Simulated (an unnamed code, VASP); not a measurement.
Two plane-wave programs on MoS2

```xyz
3
Lattice="3.1462 0.0000 0.0000 -1.5731 2.7247 0.0000 0.0000 0.0000 24.5200" Properties=species:S:1:pos:R:3 pbc="T T T"
S     1.5731    0.9082    7.4168
S     1.5731    0.9082   10.5211
Mo    0.0000    1.8165    8.9703
```

Alike in both runs: task single point; functional PBEsol; dispersion D3(BJ); k mesh 12 × 12 × 1; occupations gaussian, width 0.04 eV; no spin polarisation.

```csv
,VASP,unnamed code
version,VASP 6.6.1,unnamed code
potentials or method,"VASP PAW PBE potentials, release 64 (S, Mo_sv), cutoff 400 eV","scalar-relativistic, plane waves, PAW"
valence electrons in the cell,26,26
```

|  | VASP | unnamed code | unnamed code less VASP |
| --- | --- | --- | --- |
| gap on the k mesh at the Fermi level (eV) | 1.78 | 1.78 | -0.005 |
| least direct gap on the mesh (eV) | 1.78 | 1.78 | -0.005 |
| rms of the force components (eV/Å) | 0.024 | 0.023 | -0.0008 |

VASP's potentials were made for PBE, not for PBEsol, and the unnamed code warns of the same on its side. The unnamed code's warnings: xc potential rough in thin density.

Run times:

|  | VASP | unnamed code |
| --- | --- | --- |
| wall time | not given | 3.1 s |
| run on | 1 core | 2 threads |
| processor | Intel Xeon Platinum 8259CL (Skylake/Cascade Lake) | Intel Xeon 6975P-C (Granite Rapids) |
| launch command | `mpirun -np 1 vasp_std > vasp.out` | `dft run input.yaml --threads 2 --pin off --max-ram 5120MiB --backend cpu --events-out ev --progress --plain --runs-dir out` |

Each run was timed once on a shared host, so it is rough. A time includes anything else that the run computed. The unnamed code was a development build.
